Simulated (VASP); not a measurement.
**Ru: relaxation of cell and atoms with PBE**

Crystal: Ru.

```
Ru
1.0
     2.70783    0.00000    0.00000
    -1.35391    2.34505    0.00000
     0.00000    0.00000    4.26810
Ru
2
Cartesian
  0.0000 1.5634 1.0670
  1.3539 0.7817 3.2011
```

* Program: VASP 6.6.1
* Task: relaxation of cell and atoms
* Functional: PBE
* Potentials or basis: VASP PAW PBE potentials, release 64 (Ru_pv)
* Cutoff: 500 eV
* k mesh: 16 × 16 × 9
* Occupations: methfessel-paxton, width 0.1 eV
* Spin: no spin polarisation
* Dipole correction: no
* Further INCAR settings: ALGO = Normal; EDIFF = 1e-07; IBRION = 2; EDIFFG = -0.005; NSW = 80; ISIF = 3

```
Relaxed volume                        : 13.76 Å³/atom
Relaxed cell                          : a = 2.723 Å, b = 2.723 Å, c = 4.287 Å, α = 90.00°, β = 90.00°, γ = 120.00°
Space group after relaxing (to 0.1 Å) : P6_3/mmc (No. 194)
Energy gained by relaxing             : 3.2 meV/atom
Ionic steps                           : 6
Pressure after relaxing               : 0.0 GPa
Band gap on the k mesh                : zero (bands 14 and 15 overlap by 3.08 eV)
```

The path:
| step | energy change (eV) | largest force (eV/Å) | pressure (GPa) | volume (Å³) |
| --- | --- | --- | --- | --- |
| 1 | 0.0000 | 0.0000 | 4.97 | 27.10 |
| 2 | 0.0458 | 0.0000 | -12.63 | 28.78 |
| 3 | -0.0063 | 0.0000 | -0.09 | 27.53 |
| 4 | -0.0063 | 0.0000 | 0.01 | 27.52 |
| 5 | -0.0064 | 0.0000 | 0.00 | 27.52 |
| 6 | -0.0064 | 0.0000 | 0.02 | 27.52 |

Final structure:
```
Ru
1.0
     2.72259    0.00000    0.00000
    -1.36130    2.35784    0.00000
     0.00000    0.00000    4.28674
Ru
2
Direct
  0.33333 0.66667 0.25000
  0.66667 0.33333 0.75000
```

Levels at points of the mesh, in eV from the Fermi level:
```tsv
k point	band 12	band 13	band 14	band 15	band 16	band 17
(0.00, 0.00, 0.00)	-1.89	-1.89	-1.42	-1.42	1.14	1.14
(0.50, 0.00, 0.00)	-1.80	-1.48	1.34	1.76	1.87	3.96
```

Wall time 3.2 min on 1 thread of Intel(R) Xeon(R) Processor (Emerald Rapids) (shared host), peak memory 0.19 GiB.
